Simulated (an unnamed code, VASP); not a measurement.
Two plane-wave programs on B2P

```xyz
6
Lattice="3.1665 0.0005 -0.0002 -0.5302 4.0513 0.0012 -0.5173 -1.3224 4.6158" Properties=species:S:1:pos:R:3 pbc="T T T"
B     0.6747    1.7831    0.9389
B     2.3243    2.5589    1.3000
B     0.9658    1.7629    4.3770
B     2.8185   -0.3297    2.5651
P     1.2218    0.8226    2.6395
P    -0.0587   -1.0962    4.3369
```

Change from the starting cell: the structure that the rattled anti-CaCl2 type (Pnnm, No. 58) fell into.

Alike in both runs: functional PBE; k mesh 12 × 10 × 8; occupations gaussian, width 0.1 eV; no spin polarisation.

The unnamed code relaxed the structure, and its values are those at the end. VASP's run is a single point on that final structure, the one shown.

|  | VASP | unnamed code |
| --- | --- | --- |
| version | VASP 6.6.1 | unnamed code |
| potentials or method | VASP PAW PBE potentials, release 64 (B, P) | scalar-relativistic, plane waves, PAW |
| plane-wave cutoff (eV) | 520 | 420 |
| valence electrons in the cell | 22 | 22 |

The unnamed code gave:

```
gap on the k mesh at the Fermi level (eV) : none
pressure (GPa)                            : 0.0
rms of the force components (eV/Å)        : 0.002
```

**Question.** Estimate VASP's values.

**Answer.** gap on the k mesh at the Fermi level (eV): none; pressure (GPa): -0.2; rms of the force components (eV/Å): 0.005.

A gap of «none» marks a metal or a gap that the smearing closes.

How long it took:

|  | unnamed code | VASP |
| --- | --- | --- |
| wall time | 222 s | not given |
| run on | 1 thread | 1 core |
| processor | Arm Neoverse V1 | Intel Xeon Platinum 8259CL (Skylake/Cascade Lake) |
| launch command | `dft run input.yaml --threads 1 --pin off --max-ram 2560MiB --backend cpu --events-out ev --progress --plain --runs-dir out` | `mpirun -np 1 vasp_std > vasp.out` |

Each run was timed once on a host shared with other jobs, which can slow it. The unnamed code's time covers its whole relaxation, of 4 steps. The unnamed code was a development build.
